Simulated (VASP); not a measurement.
# LiSm (P4/nmm) in VASP: single point with PBE

Aim: the single point of LiSm with PBE.

Program: VASP 6.6.1. These are calculated values, not measurements. Logs are shortened: lines on timing, memory, paths and dates and some standing lists are left out, and cuts for length are marked.

**1. The cell of the first run**

It takes space group P4/nmm (No. 129, tetragonal). Conventional cell: a = 3.677 Å, b = 3.677 Å, c = 7.942 Å, α = 90.00°, β = 90.00°, γ = 90.00°. Within 3.9 Å of Li (site symmetry 4mm) lie 8 Li at 2.93 to 3.68 Å and 5 Sm at 3.35 to 3.47 Å. Within 4.5 Å of Sm (site symmetry 4mm) lie 6 Li at 3.35 to 4.48 Å and 8 Sm at 3.51 to 3.68 Å.

**2. Single point, PBE**

POSCAR

```
LiSm
1.0
    3.6768939683      0.0000000000      0.0000000000
    0.0000000000      3.6768939683      0.0000000000
    0.0000000000      0.0000000000      7.9416882760
Li Sm
2 2
Direct
    0.0000000000      0.5000000000      0.5847258997
    0.5000000000      0.0000000000      0.4152741003
    0.0000000000      0.5000000000      0.1482832313
    0.5000000000      0.0000000000      0.8517167687
```

INCAR.step1

```
SYSTEM = LiSm
ALGO = Normal
EDIFF = 1E-6
ENCUT = 650
GGA = PE
GGA_COMPAT = .False.
ISIF = 2
ISMEAR = 0
LASPH = .True.
LCHARG = .True.
LMAXMIX = 6
LORBIT = 11
LREAL = .False.
LWAVE = .False.
NBANDS = 22
NEDOS = 2001
NELM = 200
PREC = Accurate
SIGMA = 0.1
```

KPOINTS.step1

```
k-points
0
Gamma
  12 12 6
  0 0 0
```

INCAR.step2

```
SYSTEM = LiSm
ALGO = Normal
EDIFF = 1E-6
ENCUT = 650
GGA = PE
GGA_COMPAT = .False.
ICHARG = 11
ISIF = 2
ISMEAR = -5
LASPH = .True.
LCHARG = .False.
LMAXMIX = 6
LORBIT = 10
LREAL = .False.
LWAVE = .False.
NBANDS = 22
NEDOS = 2001
NELM = 200
PREC = Accurate
SIGMA = 0.1
```

KPOINTS.step2

```
k-points
0
Gamma
  18 18 9
  0 0 0
```

Potentials or basis: VASP PAW PBE potentials, release 64 (Li_sv, Sm_3), 4f in core.

Run with:

```console
$ cat potpaw_PBE.64/Li_sv/POTCAR potpaw_PBE.64/Sm_3/POTCAR > POTCAR
$ cp INCAR.step1 INCAR
$ cp KPOINTS.step1 KPOINTS
$ mpirun -np 1 vasp_std > vasp.out
$ cp INCAR.step2 INCAR
$ cp KPOINTS.step2 KPOINTS
$ mpirun -np 1 vasp_std > vasp.out
```

OUTCAR:

```text
SYSTEM = LiSm
   EDIFF = 1E-6
   ENCUT = 650
   GGA = PE
   ICHARG = 11
   ISIF = 2
   ISMEAR = -5
   LASPH = .True.
   LORBIT = 10
   LREAL = .False.
   NELM = 200
   PREC = Accurate

 ion  position               nearest neighbor table
   1  0.000  0.500  0.585-
   2  0.500  0.000  0.415-
   3  0.000  0.500  0.148-   4 3.51   4 3.51   4 3.51   4 3.51
   4  0.500  0.000  0.852-   3 3.51   3 3.51   3 3.51   3 3.51

  LATTYP: Found a simple tetragonal cell.
 ALAT       =     3.6768939683
 C/A-ratio  =     2.1598904794

  Lattice vectors:

 A1 = (   3.6768939683,   0.0000000000,   0.0000000000)
 A2 = (   0.0000000000,   3.6768939683,   0.0000000000)
 A3 = (   0.0000000000,   0.0000000000,   7.9416882760)

Analysis of symmetry for initial positions (statically):
=====================================================================
 Subroutine PRICEL returns:
 Original cell was already a primitive cell.

 Routine SETGRP: Setting up the symmetry group for a
 simple tetragonal supercell.

 Subroutine GETGRP returns: Found 16 space group operations
 (whereof  8 operations were pure point group operations)
 out of a pool of 16 trial point group operations.

The static configuration has the point symmetry D_2d.
 The point group associated with its full space group is D_4h.

Analysis of symmetry for dynamics (positions and initial velocities):
=====================================================================
 Subroutine PRICEL returns:
 Original cell was already a primitive cell.

 Routine SETGRP: Setting up the symmetry group for a
 simple tetragonal supercell.

 Subroutine GETGRP returns: Found 16 space group operations
 (whereof  8 operations were pure point group operations)
 out of a pool of 16 trial point group operations.

The dynamic configuration has the point symmetry D_2d.
 The point group associated with its full space group is D_4h.

 Subroutine INISYM returns: Found 16 space group operations
 (whereof  8 operations are pure point group operations),
 and found     1 'primitive' translations

----------------------------------------------------------------------------------------

                                     Primitive cell

  volume of cell :     107.3680

  direct lattice vectors                    reciprocal lattice vectors
     3.676893968  0.000000000  0.000000000     0.271968680  0.000000000  0.000000000
     0.000000000  3.676893968  0.000000000     0.000000000  0.271968680  0.000000000
     0.000000000  0.000000000  7.941688276     0.000000000  0.000000000  0.125917811

  length of vectors
[... 100 lines left out ...]
   NUPDOWN=      -1.0000    fix difference up-down
   EMIN   =  10.00;   EMAX   =-10.00  energy-range for DOS
   EFERMI =   0.00;   METHOD = LEGACY
   ISMEAR =    -5;   SIGMA  =   0.10  broadening in eV -4-tet -1-fermi 0-gaus
   EFERMI_NEDOS =   21; number of points for ismear=-14 and -15
   IALGO  =     38    algorithm
   IMIX   =      4    mixing-type and parameters
     AMIX     =   0.40;   BMIX     =  1.00
     AMIX_MAG =   1.60;   BMIX_MAG =  1.00
  volume/ion in A,a.u.               =      26.84       181.14
  Fermi-wavevector in a.u.,A,eV,Ry     =   1.045930  1.976521 14.884351  1.093969
  Thomas-Fermi vector in A             =   2.180746
   LORBIT       =     10    0 simple, 1 ext, 2 COOP (PROOUT), +10 PAW based schemes
   GGA     = PE    functional components
   LHFCALC =     F    Hartree Fock is set to
   AEXX    =    0.0000 exact exchange contribution
   IVDW    =     0    specifies the selected vdW correction
   LEPSILON=     F    determine dielectric tensor
   LRPA    =     F    only Hartree local field effects (RPA)
 non-spin polarized calculation
 Fermi weights with tetrahedron method with Bloechl corrections
  energy-cutoff  :      650.00
  volume of cell :      107.37
 maximum number of plane-waves:      4070
 NGX is ok and might be reduce to    32

 number of electron      28.0000011 magnetization

 Free energy of the ion-electron system (eV)
  ---------------------------------------------------
  ext. energy  EPLUGINS =         0.00000000
  ---------------------------------------------------
  free energy    TOTEN  =       -12.88073263 eV

  energy without entropy =      -12.88073263  energy(sigma->0) =      -12.88073263

 E-fermi :   2.1494     XC(G=0):  -8.7775

 val. band max:        2.1787296703   @ k =   0.4444   0.1111   0.4444
 cond. band min:       2.1299480147   @ k =   0.3889   0.2778   0.2222
 fundamental gap:     -0.0487816556
 Fermi energy:         2.1493842093

 k-point     1 :       0.0000    0.0000    0.0000
  band No.  band energies     occupation
      1     -44.1480      2.00000
      2     -44.1282      2.00000
      3     -38.9563      2.00000
      4     -38.8655      2.00000
      5     -18.6312      2.00000
      6     -18.2339      2.00000
[... 589 lines left out ...]
     21       5.7507      0.00000
     22       6.8142      0.00000

 [... further k-points ...]

------------------------ aborting loop because EDIFF is reached ----------------------------------------

  FORCE on cell =-STRESS in cart. coord.  units (eV):
  Direction    XX          YY          ZZ          XY          YZ          ZX
  --------------------------------------------------------------------------------------
  -------------------------------------------------------------------------------------
  Total        0.1121008      0.1121008      0.0670846      0.0000000     -0.0000000      0.0000000
  in kB        1.6728015      1.6728015      1.0010565      0.0000000     -0.0000000      0.0000000
  external PRESSURE =       1.4488865 kB  Pullay stress =       0.0000000 kB

 VOLUME and BASIS-vectors are now :
 -----------------------------------------------------------------------------
  energy-cutoff  :      650.00
  volume of cell :      107.37
      direct lattice vectors                 reciprocal lattice vectors
     3.676893968  0.000000000  0.000000000     0.271968680  0.000000000  0.000000000
     0.000000000  3.676893968  0.000000000     0.000000000  0.271968680  0.000000000
     0.000000000  0.000000000  7.941688276     0.000000000  0.000000000  0.125917811

 POSITION                                       TOTAL-FORCE (eV/Angst)
 -----------------------------------------------------------------------------------
      0.00000      1.83845      4.64371         0.000000     -0.000000     -0.010149
      1.83845      0.00000      3.29798        -0.000000     -0.000000      0.010149
      0.00000      1.83845      1.17762         0.000000      0.000000      0.008680
      1.83845      0.00000      6.76407         0.000000     -0.000000     -0.008680
 -----------------------------------------------------------------------------------
    total drift:                                0.000000     -0.000000      0.000000

  FREE ENERGIE OF THE ION-ELECTRON SYSTEM (eV)
  ---------------------------------------------------
  free  energy   TOTEN  =       -12.8807326315 eV

  energy  without entropy=      -12.8807326315  energy(sigma->0) =      -12.88073263

 total charge

# of ion       s       p       d       tot
------------------------------------------
    1        2.039   0.045   0.000   2.085
    2        2.039   0.045   0.000   2.085
    3        2.216   5.875   0.960   9.051
    4        2.216   5.875   0.960   9.051
--------------------------------------------------
tot          8.510  11.841   1.919  22.271
```

OSZICAR.step1:

```text
N       E                     dE             d eps       ncg     rms          rms(c)
DAV:   1     0.260094495927E+03    0.26009E+03   -0.14977E+04  4928   0.142E+03
DAV:   2     0.142917704674E+01   -0.25867E+03   -0.25313E+03  5408   0.362E+02
DAV:   3    -0.118802001075E+02   -0.13309E+02   -0.13089E+02  9064   0.589E+01
DAV:   4    -0.129018117250E+02   -0.10216E+01   -0.10134E+01  6828   0.153E+01
DAV:   5    -0.129790702879E+02   -0.77259E-01   -0.77242E-01  7516   0.313E+00    0.405E+00
DAV:   6    -0.129039154104E+02    0.75155E-01   -0.62376E-01  5958   0.264E+00    0.206E+00
DAV:   7    -0.128922028990E+02    0.11713E-01   -0.12780E-01  6054   0.126E+00    0.129E+00
DAV:   8    -0.128911769177E+02    0.10260E-02   -0.31599E-02  5672   0.847E-01    0.116E-01
DAV:   9    -0.128911517608E+02    0.25157E-04   -0.20980E-03  6654   0.306E-01    0.458E-02
DAV:  10    -0.128911904515E+02   -0.38691E-04   -0.97150E-05  6312   0.601E-02    0.189E-02
DAV:  11    -0.128911894316E+02    0.10199E-05   -0.18329E-05  6136   0.336E-02    0.309E-03
DAV:  12    -0.128911897462E+02   -0.31464E-06   -0.22717E-06  4926   0.114E-02
   1 F= -.12891190E+02 E0= -.12880475E+02  d E =-.214300E-01
```

Wall time 8.2 min (1 thread of Intel Xeon Platinum 8488C (Sapphire Rapids), shared host); peak memory 0.81 GiB.

Results:

```yaml
Valence_electrons_inside_the_program's_atomic_spheres: Li 2.08; Sm 9.05
```

Caveat: spin-orbit coupling is left out, which moves the levels of the heavy elements; the 4f electrons are frozen in the core, so they carry no moment and show no levels.
